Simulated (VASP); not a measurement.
CuI:

```
Cu I
1.0
     0.00000    3.01203    3.01203
     3.01203    0.00000    3.01203
     3.01203    3.01203    0.00000
Cu I
1 1
Direct
  0.00000 0.00000 0.00000
  0.25000 0.25000 0.25000
```

Base run:

* Program: VASP 6.6.1
* Functional: PBE
* Potentials or basis: VASP PAW PBE potentials, release 64 (Cu, I)
* Cutoff: 600 eV
* k mesh: 6 × 6 × 6
* Occupations: fermi-dirac, width 0.5 eV
* Spin: no spin polarisation

Its results: band gap on the k mesh 1.26 eV; pressure 2.1 GPa.

**Question.** The run is repeated on the same cell with these changes: occupations from fermi-dirac, width 0.5 eV to gaussian, width 0.01 eV. What comes out?

**Answer.** Band gap on the k mesh 1.19 eV; pressure 1.2 GPa.

Caveats: spin-orbit coupling is left out, which moves the levels of the heavy elements; so wide a smearing shifts energies and pressures (at least some runs).

Run times: of two timed runs behind this (PBE single point; inputs of 2 atoms), the shorter needed 17 s of wall time and the longer 28 s, on one MPI rank of Intel Xeon 8481C. Launch command: `mpirun -np 1 vasp_std > vasp.out`. The hosts were shared with other jobs.
